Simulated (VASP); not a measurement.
# Cu (I4mm) in VASP: single point with PBEsol

Aim: the single point of Cu with PBEsol.

Everything below comes from runs of VASP 6.6.1. Logs are shortened: lines on timing, memory, paths and dates and some standing lists are left out, and cuts for length are marked.

## 1. The cell of the first run

The structure is tetragonal, space group I4mm (No. 107). Conventional cell: a = 5.112 Å, b = 5.112 Å, c = 7.230 Å, α = 90.00°, β = 90.00°, γ = 90.00°. Within 3.2 Å of Cu (site symmetry 4mm) lie 12 Cu at 2.43 to 2.69 Å. Cu (site symmetry m) has 12 Cu at 2.43 to 2.69 Å within 3.2 Å. Cu (site symmetry 2mm) has 12 Cu at 2.56 Å within 3.4 Å. Within 3.8 Å of Cu (site symmetry 4mm) lie 18 Cu at 2.56 to 3.80 Å.

## 2. Single point, PBEsol (atom 1 (Cu) moved +0.180 Å towards its neighbour atom 8 (Cu) at 3.615 Å)

INCAR

```
SYSTEM = Cu
ALGO = Fast ; EDIFF = 1E-6
ENCUT = 520 ; GGA = PS
ISIF = 2 ; ISMEAR = 0
LASPH = .True. ; LCHARG = .True.
LELF = .True. ; LREAL = .False.
LVHAR = .True. ; LWAVE = .False.
NBANDS = 54 ; NELM = 60
PREC = Accurate ; SIGMA = 0.15
```

KPOINTS

```
k-points
0
Gamma
  12 12 12
  0 0 0
```

POSCAR

```
Cu
1.0
    3.6150000000      0.0000000000      3.6150000000
    0.0000000000     -3.6150000000      3.6150000000
    3.6150000000     -3.6150000000      0.0000000000
Cu
8
Direct
   -0.0248962656     -0.0248962656      0.5248962656
    0.0000000000      0.5000000000      0.5000000000
    0.5000000000      0.0000000000      0.5000000000
    0.5000000000      0.5000000000      0.5000000000
    0.0000000000      0.0000000000      0.0000000000
    0.0000000000      0.5000000000      0.0000000000
    0.5000000000      0.0000000000      0.0000000000
    0.5000000000      0.5000000000      0.0000000000
```

Potentials or basis: VASP PAW PBE potentials, release 64 (Cu).

On the command line:

```bash
$ cat potpaw_PBE.64/Cu/POTCAR > POTCAR
$ mpirun -np 1 vasp_std > vasp.out
```

OUTCAR:

```text
SYSTEM = Cu
   EDIFF = 1E-6
   ENCUT = 520
   GGA = PS
   ISIF = 2
   ISMEAR = 0
   LASPH = .True.
   LREAL = .False.
   NELM = 60
   PREC = Accurate

 ion  position               nearest neighbor table
   1  0.975  0.975  0.525-   2 2.43   3 2.43   6 2.43   7 2.43   5 2.56   4 2.56   4 2.56   5 2.56
                             3 2.69   6 2.69   7 2.69   2 2.69
   2  0.000  0.500  0.500-   1 2.43   4 2.56   6 2.56   5 2.56   6 2.56   8 2.56   3 2.56   5 2.56
                             3 2.56   4 2.56   8 2.56   1 2.69
   3  0.500  0.000  0.500-   1 2.43   4 2.56   7 2.56   5 2.56   7 2.56   8 2.56   2 2.56   4 2.56
                             8 2.56   2 2.56   5 2.56   1 2.69
   4  0.500  0.500  0.500-   2 2.56   3 2.56   8 2.56   6 2.56   7 2.56   8 2.56   3 2.56   7 2.56
                             2 2.56   6 2.56   1 2.56   1 2.56
   5  0.000  0.000  0.000-   6 2.56   7 2.56   2 2.56   3 2.56   2 2.56   6 2.56   8 2.56   3 2.56
                             7 2.56   8 2.56   1 2.56   1 2.56
   6  0.000  0.500  0.000-   1 2.43   2 2.56   5 2.56   8 2.56   2 2.56   4 2.56   5 2.56   7 2.56
                             4 2.56   7 2.56   8 2.56   1 2.69
   7  0.500  0.000  0.000-   1 2.43   3 2.56   5 2.56   8 2.56   3 2.56   4 2.56   4 2.56   6 2.56
                             8 2.56   5 2.56   6 2.56   1 2.69
   8  0.500  0.500  0.000-   4 2.56   6 2.56   7 2.56   2 2.56   3 2.56   4 2.56   3 2.56   5 2.56
                             7 2.56   2 2.56   5 2.56   6 2.56

  LATTYP: Found a face centered cubic cell.
 ALAT       =     7.2300000000

  Lattice vectors:

 A1 = (   3.6150000000,   0.0000000000,   3.6150000000)
 A2 = (   0.0000000000,  -3.6150000000,   3.6150000000)
 A3 = (   3.6150000000,  -3.6150000000,   0.0000000000)

Analysis of symmetry for initial positions (statically):
=====================================================================
 Subroutine PRICEL returns:
 Original cell was already a primitive cell.

 Routine SETGRP: Setting up the symmetry group for a
 face centered cubic supercell.

 Subroutine GETGRP returns: Found  8 space group operations
 (whereof  4 operations were pure point group operations)
 out of a pool of 48 trial point group operations.

The static configuration has the point symmetry C_2v.
 The point group associated with its full space group is C_4v.

Analysis of symmetry for dynamics (positions and initial velocities):
=====================================================================
 Subroutine PRICEL returns:
 Original cell was already a primitive cell.

 Routine SETGRP: Setting up the symmetry group for a
 face centered cubic supercell.

 Subroutine GETGRP returns: Found  8 space group operations
 (whereof  4 operations were pure point group operations)
 out of a pool of 48 trial point group operations.

The dynamic configuration has the point symmetry C_2v.
 The point group associated with its full space group is C_4v.

 Subroutine INISYM returns: Found  8 space group operations
 (whereof  4 operations are pure point group operations),
 and found     1 'primitive' translations

----------------------------------------------------------------------------------------

                                     Primitive cell

  volume of cell :      94.4833

  direct lattice vectors                    reciprocal lattice vectors
     3.615000000  0.000000000  3.615000000     0.138312586  0.138312586  0.138312586
     0.000000000 -3.615000000  3.615000000    -0.138312586 -0.138312586  0.138312586
     3.615000000 -3.615000000  0.000000000     0.138312586 -0.138312586 -0.138312586

  length of vectors
     5.112382028  5.112382028  5.112382028     0.239564427  0.239564427  0.239564427

  position of ions in fractional coordinates (direct lattice)
     0.975103734  0.975103734  0.524896266
     0.000000000  0.500000000  0.500000000
     0.500000000  0.000000000  0.500000000
     0.500000000  0.500000000  0.500000000
     0.000000000  0.000000000  0.000000000
     0.000000000  0.500000000  0.000000000
     0.500000000  0.000000000  0.000000000
     0.500000000  0.500000000  0.000000000

  ion indices of the primitive-cell ions
   primitive index   ion index
                 1           1
                 2           2
                 3           3
                 4           4
                 5           5
                 6           6
                 7           7
                 8           8

----------------------------------------------------------------------------------------

 KPOINTS: k-points

Automatic generation of k-mesh.
 Grid dimensions read from file:
 generate k-points for:   12   12   12

 Generating k-lattice:

  Cartesian coordinates                     Fractional coordinates (reciprocal lattice)
     0.011526049  0.011526049  0.011526049     0.083333333  0.000000000  0.000000000
    -0.011526049 -0.011526049  0.011526049     0.000000000  0.083333333  0.000000000
     0.011526049 -0.011526049 -0.011526049     0.000000000  0.000000000  0.083333333

  Length of vectors
     0.019963702  0.019963702  0.019963702

  Shift w.r.t. Gamma in fractional coordinates (k-lattice)
     0.000000000  0.000000000  0.000000000

 Subroutine IBZKPT returns following result:
 ===========================================

 Found    163 irreducible k-points:

 Following reciprocal coordinates:
            Coordinates               Weight
  0.000000  0.000000  0.000000      1.000000
  0.083333  0.000000  0.000000      8.000000
  0.166667  0.000000  0.000000      8.000000
  0.250000  0.000000  0.000000      8.000000
  0.333333  0.000000  0.000000      8.000000
  0.416667  0.000000  0.000000      8.000000
[... 16 lines left out ...]
  0.000000 -0.333333  0.083333     16.000000
 -0.250000  0.083333  0.000000      8.000000
 [... further k-points ...]
   k-points           NKPTS =    163   k-points in BZ     NKDIM =    163   number of bands    NBANDS=     54
   number of dos      NEDOS =    301   number of ions     NIONS =      8
   total plane-waves  NPLWV =  64000
   dimension x,y,z NGX =    40 NGY =   40 NGZ =   40
   dimension x,y,z NGXF=    80 NGYF=   80 NGZF=   80
   ions per type =               8
   NGX,Y,Z   is equivalent  to a cutoff of  13.01, 13.01, 13.01 a.u.
   NGXF,Y,Z  is equivalent  to a cutoff of  26.01, 26.01, 26.01 a.u.
 SYSTEM =  Cu
   PREC   = accura    normal or accurate (medium, high low for compatibility)
   ISTART =      0    job   : 0-new  1-cont  2-samecut
   ICHARG =      2    charge: 1-file 2-atom 10-const
   ISPIN  =      1    spin polarized calculation?
   LNONCOLLINEAR =      F non collinear calculations
   LSORBIT =      F    spin-orbit coupling
   LASPH  =      T    aspherical Exc in radial PAW
   ENCUT  =  520.0 eV  38.22 Ry    6.18 a.u.   9.51  9.51  9.51*2*pi/ulx,y,z
   NELM   =     60;   NELMIN=  2; NELMDL= -5     # of ELM steps
   EDIFF  = 0.1E-05   stopping-criterion for ELM
   LREAL  =      F    real-space projection
   EDIFFG = 0.1E-04   stopping-criterion for IOM
   NSW    =      0    number of steps for IOM
   IBRION =     -1    ionic relax: 0-MD 1-quasi-New 2-CG
   NFREE  =      0    steps in history (QN), initial steepest desc. (CG)
   ISIF   =      2    stress and relaxation
   ISYM   =      2    0-nonsym 1-usesym 2-fastsym
   POTIM  = 0.5000    time-step for ionic-motion
   TEBEG  =    0.0;   TEEND  =   0.0 temperature during run
   PSTRESS=    0.0 pullay stress
   NELECT =      88.0000    total number of electrons
   NUPDOWN=      -1.0000    fix difference up-down
   EMIN   =  10.00;   EMAX   =-10.00  energy-range for DOS
   EFERMI =   0.00;   METHOD = LEGACY
   ISMEAR =     0;   SIGMA  =   0.15  broadening in eV -4-tet -1-fermi 0-gaus
   EFERMI_NEDOS =   21; number of points for ismear=-14 and -15
   IALGO  =     68    algorithm
   IMIX   =      4    mixing-type and parameters
     AMIX     =   0.40;   BMIX     =  1.00
     AMIX_MAG =   1.60;   BMIX_MAG =  1.00
  volume/ion in A,a.u.               =      11.81        79.70
  Fermi-wavevector in a.u.,A,eV,Ry     =   1.598763  3.021224 34.777078  2.556043
  Thomas-Fermi vector in A             =   2.696162
   LORBIT       =      0    0 simple, 1 ext, 2 COOP (PROOUT), +10 PAW based schemes
   GGA     = PS    functional components
   LHFCALC =     F    Hartree Fock is set to
   AEXX    =    0.0000 exact exchange contribution
   IVDW    =     0    specifies the selected vdW correction
   LEPSILON=     F    determine dielectric tensor
   LRPA    =     F    only Hartree local field effects (RPA)
 non-spin polarized calculation
 RMM-DIIS sequential band-by-band and
 Gauss-broadening in eV      SIGMA  =   0.15
  energy-cutoff  :      520.00
  volume of cell :       94.48
 maximum number of plane-waves:      2637
 NGX is ok and might be reduce to    40

 number of electron      88.0000012 magnetization

 Free energy of the ion-electron system (eV)
  ---------------------------------------------------
  ext. energy  EPLUGINS =         0.00000000
  ---------------------------------------------------
  free energy    TOTEN  =       -34.31733852 eV

  energy without entropy =      -34.29540049  energy(sigma->0) =      -34.30636950

 E-fermi :   7.4031     XC(G=0): -12.9044

 val. band max:        7.4005866525   @ k =   0.3333   0.0833   0.0000
 cond. band min:       7.4041797986   @ k =   0.2500   0.1667   0.0833
 fundamental gap:      0.0035931461
 Fermi energy:         7.4030621263

 k-point     1 :       0.0000    0.0000    0.0000
  band No.  band energies     occupation
      1      -1.9906      2.00000
      2       2.3006      2.00000
      3       2.3011      2.00000
      4       2.3011      2.00000
      5       2.3101      2.00000
      6       2.4919      2.00000
[... 46 lines left out ...]
     53      14.4302      0.00000
     54      14.4999      0.00000
[... 1309 lines left out ...]
     53      15.4289      0.00000
     54      16.0831      0.00000

 [... further k-points ...]

------------------------ aborting loop because EDIFF is reached ----------------------------------------

  FORCE on cell =-STRESS in cart. coord.  units (eV):
  Direction    XX          YY          ZZ          XY          YZ          ZX
  --------------------------------------------------------------------------------------
  -------------------------------------------------------------------------------------
  Total       -2.9963708     -2.9963708     -3.0033930      0.0000000      0.0000000      0.0000000
  in kB      -50.8102390    -50.8102390    -50.9293166      0.0000000      0.0000000      0.0000000
  external PRESSURE =     -50.8499315 kB  Pullay stress =       0.0000000 kB

 VOLUME and BASIS-vectors are now :
 -----------------------------------------------------------------------------
  energy-cutoff  :      520.00
  volume of cell :       94.48
      direct lattice vectors                 reciprocal lattice vectors
     3.615000000  0.000000000  3.615000000     0.138312586  0.138312586  0.138312586
     0.000000000 -3.615000000  3.615000000    -0.138312586 -0.138312586  0.138312586
     3.615000000 -3.615000000  0.000000000     0.138312586 -0.138312586 -0.138312586

 POSITION                                       TOTAL-FORCE (eV/Angst)
 -----------------------------------------------------------------------------------
      5.42250     -5.42250      7.05000         0.000000      0.000000      1.187935
      1.80750     -3.61500      1.80750         0.000000      0.325329     -0.295598
      3.61500     -1.80750      1.80750        -0.325329      0.000000     -0.295598
      3.61500     -3.61500      3.61500         0.000000     -0.000000     -0.005597
      0.00000      0.00000      0.00000        -0.000000      0.000000     -0.005597
      0.00000     -1.80750      1.80750         0.325329      0.000000     -0.295598
      1.80750      0.00000      1.80750         0.000000     -0.325329     -0.295598
      1.80750     -1.80750      3.61500         0.000000      0.000000      0.005654
 -----------------------------------------------------------------------------------
    total drift:                               -0.000000      0.000000     -0.000056

  FREE ENERGIE OF THE ION-ELECTRON SYSTEM (eV)
  ---------------------------------------------------
  free  energy   TOTEN  =       -34.3173385190 eV

  energy  without entropy=      -34.2954004895  energy(sigma->0) =      -34.30636950
```

Run time: 19 min. Hardware: 1 thread of Intel Xeon 8481C, shared host; peak memory 0.65 GiB.

What came out:

| Property | Result |
| --- | --- |
| Free energy | -34.3173 eV |
| Pressure | -5.1 GPa |
| Largest force | 1.188 eV/Å |
| Band gap on the k mesh | zero (bands 44 and 45 overlap by 1.86 eV) |

Forces on the atoms (eV/Å):
```
Cu   0.000  0.000  1.188
Cu   0.000  0.325 -0.296
Cu  -0.325  0.000 -0.296
Cu   0.000  0.000 -0.006
Cu   0.000  0.000 -0.006
Cu   0.325  0.000 -0.296
Cu   0.000 -0.325 -0.296
Cu   0.000  0.000  0.006
```

Levels at points of the mesh, in eV from the Fermi level:
```
           k point  band 41  band 42  band 43  band 44  band 45  band 46  band 47  band 48
(0.00, 0.00, 0.00)    -1.49    -1.04    -0.99    -0.99    -0.99     1.45     1.45     1.52
(0.50, 0.00, 0.00)    -1.58    -1.58     0.81     0.88     0.89     0.94     0.97     1.04
(0.50, 0.50, 0.00)    -1.50    -1.49    -0.32    -0.32    -0.32    -0.32     6.01     6.01
(0.00, 0.50, 0.50)    -1.49    -1.48    -0.40    -0.32    -0.30    -0.24     6.11     6.17
```

Caveat: the cell differs from its parent crystal (atom 1 (Cu) moved +0.180 Å towards its neighbour atom 8 (Cu) at 3.615 Å); the cell stands under tension; the PAW data sets were made with another functional, which shifts forces and pressure a little.
